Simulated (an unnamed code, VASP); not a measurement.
## SnO2 in VASP and in the unnamed code

Contents of INCAR:

```
PREC = Accurate
ENCUT = 520
EDIFF = 1E-6
ISMEAR = 0
SIGMA = 0.05
LREAL = F
LASPH = T
NELM = 100
ALGO = Normal
ISIF = 2
LWAVE = F
LCHARG = F
GGA = CA
NBANDS = 35
```

File KPOINTS:

```
Automatic mesh
0
Gamma
  6 6 8
```

File POSCAR:

```
SnO2
1.0
    4.7201335122      0.0000000000      0.0000000000
    0.0000000000      4.7206343096      0.0000000000
    0.0000000000      0.0000000000      3.1888226875
Sn O
2 4
Direct
    0.4956629379      0.4949908701      0.5000000000
    0.0043459583     -0.0050168105      0.0000000000
    0.3033836187      0.3113433846      0.0000000000
    0.8354430984      0.2258520458      0.5000000000
    0.1965833773      0.8113149760      0.5000000000
    0.6645238976      0.7258804545      0.0000000000
```

Input for the unnamed code:

```yaml
crystal:
  lattice:
    - [4.7201335122, 0.0, 0.0]
    - [0.0, 4.7206343096, 0.0]
    - [0.0, 0.0, 3.1888226875]
  atoms:
    - { symbol: Sn, position: [0.4956629379, 0.4949908701, 0.5] }
    - { symbol: Sn, position: [0.0043459583, -0.0050168105, 0.0] }
    - { symbol: O, position: [0.3033836187, 0.3113433846, 0.0] }
    - { symbol: O, position: [0.8354430984, 0.2258520458, 0.5] }
    - { symbol: O, position: [0.1965833773, 0.811314976, 0.5] }
    - { symbol: O, position: [0.6645238976, 0.7258804545, 0.0] }
basis:
  ecutwfc: 520.0
kpoints:
  mp_grid: { grid: [6, 6, 8] }
hamiltonian:
  xc: lda
  pseudopotentials: { kind: paw, paw: { folder: soft_1 } }
scf:
  occupations: { method: gaussian, width: 0.05 }
output:
  forces: true
  stress: true
  eigenvalues: true
```

Change from the starting cell: mode 4 frozen in at +0.090 Å and mode 7 at -0.116 Å (largest displacements).

Alike in both runs: task single point; functional LDA; k mesh 6 × 6 × 8; occupations gaussian, width 0.05 eV; no spin polarisation.

|  | VASP | unnamed code |
| --- | --- | --- |
| version | VASP 6.6.1 | unnamed code |
| potentials or method | VASP PAW LDA potentials, release 64 (Sn_d, O), cutoff 520 eV | scalar-relativistic, plane waves, PAW |
| valence electrons in the cell | 52 | 52 |

```csv
,VASP,unnamed code,unnamed code less VASP
gap on the k mesh at the Fermi level (eV),1.27,1.25,-0.022
least direct gap on the mesh (eV),1.27,1.25,-0.022
pressure (GPa),0.8,-0.6,-1.38
"traceless stress, the component that is largest in VASP (GPa)",-1.40,-1.21,+0.192
rms of the force components (eV/Å),0.322,0.320,-0.0027
```

LDA's correlation is that of Perdew and Zunger in VASP and of Perdew and Wang (1992) in the unnamed code. Atom by atom the forces differ by 0.016 eV/Å (rms over components).

Time and hardware:

|  | VASP | unnamed code |
| --- | --- | --- |
| wall time | not given | 15 s |
| run on | 1 core | 2 threads |
| processor | Intel Xeon 6975P-C | Intel Xeon Platinum 8375C (Ice Lake) |
| launch command | `mpirun -np 1 vasp_std > vasp.out` | `dft run input.yaml --threads 2 --pin off --max-ram 4096MiB --backend cpu --events-out ev --progress --plain --runs-dir out` |

Each run was timed once on a host shared with other jobs, which can slow it. A time includes anything else that the run computed. The unnamed code was a development build.
